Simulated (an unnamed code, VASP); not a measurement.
One calculation of MgO, two programs

The input POSCAR:

```
MgO
1.0
   -0.0346156901      2.0675517267      2.0675517267
    2.0675517267     -0.0346156901      2.0675517267
    2.0675517267      2.0675517267     -0.0346156901
Mg O
1 1
Direct
    0.0000000000      0.0000000000      0.0000000000
    0.5000000000      0.5000000000      0.5000000000
```

File INCAR.step1:

```
PREC = Accurate
ENCUT = 920
ISMEAR = 0
SIGMA = 0.01
LREAL = F
LASPH = T
NELM = 120
NBANDS = 15
GGA = PE
ALGO = Normal
EDIFF = 1E-5
LWAVE = T
LCHARG = F
GGA_COMPAT = F
```

Contents of INCAR.step2:

```
PREC = Accurate
ENCUT = 920
EDIFF = 1E-6
ISMEAR = 0
SIGMA = 0.01
LREAL = F
LASPH = T
NELM = 120
ALGO = Normal
ISIF = 2
LWAVE = F
LCHARG = F
METAGGA = R2SCAN
LMIXTAU = T
NBANDS = 15
ISTART = 1
GGA_COMPAT = F
```

File KPOINTS:

```
Automatic mesh
0
Gamma
  10 10 10
```

Input for the unnamed code:

```yaml
crystal:
  lattice:
    - [-0.0346156901, 2.0675517267, 2.0675517267]
    - [2.0675517267, -0.0346156901, 2.0675517267]
    - [2.0675517267, 2.0675517267, -0.0346156901]
  atoms:
    - { symbol: Mg, position: [0.0, 0.0, 0.0] }
    - { symbol: O, position: [0.5, 0.5, 0.5] }
kpoints:
  mp_grid: { grid: [10, 10, 10] }
  band_path:
    path:
      - [0.0, 0.0, 0.0]
      - [0.5, 0.0, 0.5]
      - [0.625, 0.25, 0.625]
      - [0.375, 0.375, 0.75]
      - [0.5, 0.5, 0.5]
      - [0.5, 0.25, 0.75]
    npoints: 1
hamiltonian:
  xc: r2scan
scf:
  occupations: { method: fixed }
  n_extra_bands: 4
output:
  forces: true
  stress: true
  eigenvalues: true
```

Change from the starting cell: shear_111 strain -2.5%.

Alike in both runs: task single point; functional r2SCAN; k mesh 10 × 10 × 10; no spin polarisation.

```csv
,VASP,unnamed code
version,VASP 6.6.1,unnamed code
potentials or method,"VASP PAW PBE potentials, release 64 (Mg_sv, O)","plane waves, PAW"
plane-wave cutoff (eV),920,500
occupations,"gaussian, width 0.01 eV",fixed
valence electrons in the cell,16,16
```

|  | VASP | unnamed code | unnamed code less VASP |
| --- | --- | --- | --- |
| gap on the k mesh at the Fermi level (eV) | 5.82 | 5.81 | -0.015 |
| pressure (GPa) | 4.9 | 4.4 | -0.51 |
| traceless stress, the component that is largest in VASP (GPa) | 2.57 | 2.59 | +0.016 |

VASP's potentials were made for PBE, not for r2SCAN.
